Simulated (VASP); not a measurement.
# AcCuO3 (Pm-3m) in VASP: further runs

AcCuO3 is run at these levels: LDA; tasks: single point.

All numbers are computed with VASP 6.6.1; they aren't measurements. Logs are shortened: lines on timing, memory, paths and dates and some standing lists are left out, and cuts for length are marked.

**1. The cell of the first run**

The structure is cubic, space group Pm-3m (No. 221). Conventional cell: a = 4.015 Å, b = 4.015 Å, c = 4.015 Å, α = 90.00°, β = 90.00°, γ = 90.00°. Ac (site symmetry m-3m) has 12 O at 2.84 Å and 8 Cu at 3.48 Å within 3.7 Å. Within 2.7 Å of Cu (site symmetry m-3m) lie 6 O at 2.01 Å. O (site symmetry 4/mmm) has 2 Cu at 2.01 Å within 2.7 Å.

**2. Single point, LDA, collinear spin**

Input file INCAR:

```
SYSTEM = AcCuO3
ALGO = Fast
EDIFF = 1E-6
ENCUT = 520
GGA = CA
ISIF = 2
ISMEAR = 0
ISPIN = 2
LASPH = .TRUE.
LCHARG = .FALSE.
LMAXMIX = 6
LORBIT = 11
LREAL = .FALSE.
LWAVE = .FALSE.
MAGMOM = 0 2 0 0 0
NBANDS = 32
NELM = 150
PREC = Accurate
SIGMA = 0.05
```

Input file KPOINTS:

```
k-points
0
G
  6 6 6
  0 0 0
```

Input file POSCAR:

```
AcCuO3
1.0
    4.0150216800      0.0000000000      0.0000000000
    0.0000000000      4.0150216800      0.0000000000
    0.0000000000      0.0000000000      4.0150216800
Ac Cu O
1 1 3
Direct
    0.0000000000      0.0000000000      0.0000000000
    0.5000000000      0.5000000000      0.5000000000
    0.5000000000      0.5000000000      0.0000000000
    0.5000000000      0.0000000000      0.5000000000
    0.0000000000      0.5000000000      0.5000000000
```

Potentials or basis: VASP PAW LDA potentials, release 64 (Ac, Cu, O).

Command:

```sh
$ cat potpaw_LDA.64/Ac/POTCAR potpaw_LDA.64/Cu/POTCAR potpaw_LDA.64/O/POTCAR > POTCAR
$ mpirun -np 1 vasp_std > vasp.out
```

OUTCAR:

```text
SYSTEM = AcCuO3
   EDIFF = 1E-6
   ENCUT = 520
   GGA = CA
   ISIF = 2
   ISMEAR = 0
   ISPIN = 2
   LASPH = .TRUE.
   LORBIT = 11
   LREAL = .FALSE.
   NELM = 150
   PREC = Accurate

 ion  position               nearest neighbor table
   1  0.000  0.000  0.000-
   2  0.500  0.500  0.500-   3 2.01   4 2.01   5 2.01   3 2.01   4 2.01   5 2.01
   3  0.500  0.500  0.000-   2 2.01   2 2.01
   4  0.500  0.000  0.500-   2 2.01   2 2.01
   5  0.000  0.500  0.500-   2 2.01   2 2.01

  LATTYP: Found a simple cubic cell.
 ALAT       =     4.0150216800

  Lattice vectors:

 A1 = (   4.0150216800,   0.0000000000,   0.0000000000)
 A2 = (   0.0000000000,   4.0150216800,   0.0000000000)
 A3 = (   0.0000000000,   0.0000000000,   4.0150216800)

Analysis of symmetry for initial positions (statically):
=====================================================================
 Subroutine PRICEL returns:
 Original cell was already a primitive cell.

 Routine SETGRP: Setting up the symmetry group for a
 simple cubic supercell.

 Subroutine GETGRP returns: Found 48 space group operations
 (whereof 48 operations were pure point group operations)
 out of a pool of 48 trial point group operations.

The static configuration has the point symmetry O_h .

Analysis of symmetry for dynamics (positions and initial velocities):
=====================================================================
 Subroutine PRICEL returns:
 Original cell was already a primitive cell.

 Routine SETGRP: Setting up the symmetry group for a
 simple cubic supercell.

 Subroutine GETGRP returns: Found 48 space group operations
 (whereof 48 operations were pure point group operations)
 out of a pool of 48 trial point group operations.

The dynamic configuration has the point symmetry O_h .

Analysis of structural, dynamic, and magnetic symmetry:
=====================================================================
 Subroutine PRICEL returns:
 Original cell was already a primitive cell.

 Routine SETGRP: Setting up the symmetry group for a
 simple cubic supercell.

 Subroutine GETGRP returns: Found 48 space group operations
 (whereof 48 operations were pure point group operations)
 out of a pool of 48 trial point group operations.

The overall configuration has the point symmetry O_h .

 Subroutine INISYM returns: Found 48 space group operations
 (whereof 48 operations are pure point group operations),
 and found     1 'primitive' translations

----------------------------------------------------------------------------------------

                                     Primitive cell

  volume of cell :      64.7238

  direct lattice vectors                    reciprocal lattice vectors
     4.015021680  0.000000000  0.000000000     0.249064658  0.000000000  0.000000000
     0.000000000  4.015021680  0.000000000     0.000000000  0.249064658  0.000000000
     0.000000000  0.000000000  4.015021680     0.000000000  0.000000000  0.249064658

  length of vectors
     4.015021680  4.015021680  4.015021680     0.249064658  0.249064658  0.249064658

  position of ions in fractional coordinates (direct lattice)
     0.000000000  0.000000000  0.000000000
     0.500000000  0.500000000  0.500000000
     0.500000000  0.500000000  0.000000000
     0.500000000  0.000000000  0.500000000
     0.000000000  0.500000000  0.500000000

  ion indices of the primitive-cell ions
   primitive index   ion index
                 1           1
                 2           2
                 3           3
                 4           4
                 5           5

----------------------------------------------------------------------------------------

 KPOINTS: k-points

Automatic generation of k-mesh.
 Grid dimensions read from file:
 generate k-points for:    6    6    6

 Generating k-lattice:

  Cartesian coordinates                     Fractional coordinates (reciprocal lattice)
     0.041510776  0.000000000  0.000000000     0.166666667  0.000000000  0.000000000
     0.000000000  0.041510776  0.000000000     0.000000000  0.166666667  0.000000000
     0.000000000  0.000000000  0.041510776     0.000000000  0.000000000  0.166666667

  Length of vectors
     0.041510776  0.041510776  0.041510776

  Shift w.r.t. Gamma in fractional coordinates (k-lattice)
     0.000000000  0.000000000  0.000000000

 Subroutine IBZKPT returns following result:
 ===========================================

 Found     20 irreducible k-points:

 Following reciprocal coordinates:
            Coordinates               Weight
  0.000000  0.000000  0.000000      1.000000
  0.166667  0.000000  0.000000      6.000000
  0.333333  0.000000  0.000000      6.000000
  0.500000  0.000000  0.000000      3.000000
  0.166667  0.166667  0.000000     12.000000
  0.333333  0.166667  0.000000     24.000000
[... 12 lines left out ...]
  0.500000  0.500000  0.333333      6.000000
  0.500000  0.500000  0.500000      1.000000
   k-points           NKPTS =     20   k-points in BZ     NKDIM =     20   number of bands    NBANDS=     32
   number of dos      NEDOS =    301   number of ions     NIONS =      5
   total plane-waves  NPLWV =  27000
   dimension x,y,z NGX =    30 NGY =   30 NGZ =   30
   dimension x,y,z NGXF=    60 NGYF=   60 NGZF=   60
   ions per type =               1   1   3
   NGX,Y,Z   is equivalent  to a cutoff of  12.42, 12.42, 12.42 a.u.
   NGXF,Y,Z  is equivalent  to a cutoff of  24.84, 24.84, 24.84 a.u.
 SYSTEM =  AcCuO3
   PREC   = accura    normal or accurate (medium, high low for compatibility)
   ISTART =      0    job   : 0-new  1-cont  2-samecut
   ICHARG =      2    charge: 1-file 2-atom 10-const
   ISPIN  =      2    spin polarized calculation?
   LNONCOLLINEAR =      F non collinear calculations
   LSORBIT =      F    spin-orbit coupling
   LASPH  =      T    aspherical Exc in radial PAW
   ENCUT  =  520.0 eV  38.22 Ry    6.18 a.u.   7.47  7.47  7.47*2*pi/ulx,y,z
   NELM   =    150;   NELMIN=  2; NELMDL= -5     # of ELM steps
   EDIFF  = 0.1E-05   stopping-criterion for ELM
   LREAL  =      F    real-space projection
   EDIFFG = 0.1E-04   stopping-criterion for IOM
   NSW    =      0    number of steps for IOM
   IBRION =     -1    ionic relax: 0-MD 1-quasi-New 2-CG
   NFREE  =      0    steps in history (QN), initial steepest desc. (CG)
   ISIF   =      2    stress and relaxation
   ISYM   =      2    0-nonsym 1-usesym 2-fastsym
   POTIM  = 0.5000    time-step for ionic-motion
   TEBEG  =    0.0;   TEEND  =   0.0 temperature during run
   PSTRESS=    0.0 pullay stress
   NELECT =      40.0000    total number of electrons
   NUPDOWN=      -1.0000    fix difference up-down
   EMIN   =  10.00;   EMAX   =-10.00  energy-range for DOS
   EFERMI =   0.00;   METHOD = LEGACY
   ISMEAR =     0;   SIGMA  =   0.05  broadening in eV -4-tet -1-fermi 0-gaus
   EFERMI_NEDOS =   21; number of points for ismear=-14 and -15
   IALGO  =     68    algorithm
   IMIX   =      4    mixing-type and parameters
     AMIX     =   0.40;   BMIX     =  1.00
     AMIX_MAG =   1.60;   BMIX_MAG =  1.00
  volume/ion in A,a.u.               =      12.94        87.36
  Fermi-wavevector in a.u.,A,eV,Ry     =   1.394463  2.635153 26.456889  1.944527
  Thomas-Fermi vector in A             =   2.518009
   LORBIT       =     11    0 simple, 1 ext, 2 COOP (PROOUT), +10 PAW based schemes
   GGA     = CA    functional components
   LHFCALC =     F    Hartree Fock is set to
   AEXX    =    0.0000 exact exchange contribution
   IVDW    =     0    specifies the selected vdW correction
   LEPSILON=     F    determine dielectric tensor
   LRPA    =     F    only Hartree local field effects (RPA)
 spin polarized calculation
 RMM-DIIS sequential band-by-band and
 Gauss-broadening in eV      SIGMA  =   0.05
  energy-cutoff  :      520.00
  volume of cell :       64.72
 maximum number of plane-waves:      1775
 NGX is ok and might be reduce to    30
   NGX = 15   NGY = 15   NGZ = 15

 number of electron      39.9999992 magnetization      -0.0001753

 number of electron      39.9999992 magnetization       0.0000677

 Free energy of the ion-electron system (eV)
  ---------------------------------------------------
  ext. energy  EPLUGINS =         0.00000000
  ---------------------------------------------------
  free energy    TOTEN  =       -36.79067547 eV

  energy without entropy =      -36.78780439  energy(sigma->0) =      -36.78923993

 E-fermi :   5.3156     XC(G=0): -11.9818

 val. band max:        5.2689960778   @ k =   0.1667   0.1667   0.1667
 cond. band min:       5.3223450686   @ k =   0.1667   0.1667   0.0000
 fundamental gap:      0.0533489908
 Fermi energy:         5.3156160342

 spin component 1

 k-point     1 :       0.0000    0.0000    0.0000
  band No.  band energies     occupation
      1     -27.4953      1.00000
      2     -12.0285      1.00000
      3     -10.6226      1.00000
      4     -10.6226      1.00000
      5      -7.2022      1.00000
      6      -7.2022      1.00000
[... 689 lines left out ...]
     31      13.9388      0.00000
     32      14.6719      0.00000
 Fermi energy:         5.3156160342

 spin component 2

 k-point     1 :       0.0000    0.0000    0.0000
  band No.  band energies     occupation
      1     -27.4954      1.00000
      2     -12.0285      1.00000
      3     -10.6226      1.00000
      4     -10.6226      1.00000
      5      -7.2022      1.00000
      6      -7.2022      1.00000
[... 689 lines left out ...]
     31      13.9388      0.00000
     32      14.6714      0.00000

------------------------ aborting loop because EDIFF is reached ----------------------------------------

  FORCE on cell =-STRESS in cart. coord.  units (eV):
  Direction    XX          YY          ZZ          XY          YZ          ZX
  --------------------------------------------------------------------------------------
  -------------------------------------------------------------------------------------
  Total       -7.4661423     -7.4661423     -7.4661423     -0.0000000      0.0000000     -0.0000000
  in kB     -184.8175297   -184.8175297   -184.8175297     -0.0000000      0.0000000     -0.0000000
  external PRESSURE =    -184.8175297 kB  Pullay stress =       0.0000000 kB

 VOLUME and BASIS-vectors are now :
 -----------------------------------------------------------------------------
  energy-cutoff  :      520.00
  volume of cell :       64.72
      direct lattice vectors                 reciprocal lattice vectors
     4.015021680  0.000000000  0.000000000     0.249064658  0.000000000  0.000000000
     0.000000000  4.015021680  0.000000000     0.000000000  0.249064658  0.000000000
     0.000000000  0.000000000  4.015021680     0.000000000  0.000000000  0.249064658

 POSITION                                       TOTAL-FORCE (eV/Angst)
 -----------------------------------------------------------------------------------
      0.00000      0.00000      0.00000         0.000000      0.000000      0.000000
      2.00751      2.00751      2.00751         0.000000      0.000000      0.000000
      2.00751      2.00751      0.00000         0.000000      0.000000      0.000000
      2.00751      0.00000      2.00751         0.000000      0.000000      0.000000
      0.00000      2.00751      2.00751         0.000000      0.000000      0.000000
 -----------------------------------------------------------------------------------
    total drift:                                0.000000      0.000000     -0.000000

  FREE ENERGIE OF THE ION-ELECTRON SYSTEM (eV)
  ---------------------------------------------------
  free  energy   TOTEN  =       -36.7906754651 eV

  energy  without entropy=      -36.7878043857  energy(sigma->0) =      -36.78923993

 total charge

# of ion       s       p       d       f       tot
--------------------------------------------------
    1        2.034   5.614   0.390   0.139   8.177
    2        0.375   0.462   9.024   0.000   9.861
    3        1.555   3.350   0.000   0.000   4.905
    4        1.555   3.350   0.000   0.000   4.905
    5        1.555   3.350   0.000   0.000   4.905
--------------------------------------------------
tot          7.076  16.125   9.414   0.139  32.754

 magnetization (x)

# of ion       s       p       d       f       tot
--------------------------------------------------
    1       -0.000  -0.000   0.000  -0.000  -0.000
    2        0.000   0.000   0.000   0.000   0.000
    3        0.000   0.000   0.000   0.000   0.000
    4        0.000   0.000   0.000   0.000   0.000
    5        0.000   0.000   0.000   0.000   0.000
--------------------------------------------------
tot         -0.000   0.000   0.000  -0.000   0.000
```

It took 3.6 min on 1 thread of AMD EPYC 7R43 (Zen 3), shared host; peak memory 0.19 GiB.

What came out:

| Property | Result |
| --- | --- |
| Free energy | -36.7907 eV |
| Pressure | -18.5 GPa |
| Band gap on the k mesh | zero (filled and empty bands overlap) |
| Net moment | 0.00 μB per cell |
| Valence electrons inside the program's atomic spheres | Ac 8.18; Cu 9.86; O 4.91 |

Caveat: the cell stands under tension; spin-orbit coupling is left out, which moves the levels of the heavy elements; semilocal functionals often make such compounds metallic where correlation or magnetic order opens a gap, which also shifts bond lengths. With open d or f shells a metallic result of LDA can be an artefact of self-interaction; +U or a hybrid may open a gap.

[end of part 1 of 3]

The gap in the log of VASP goes by the Fermi energy; the results here count the filled bands.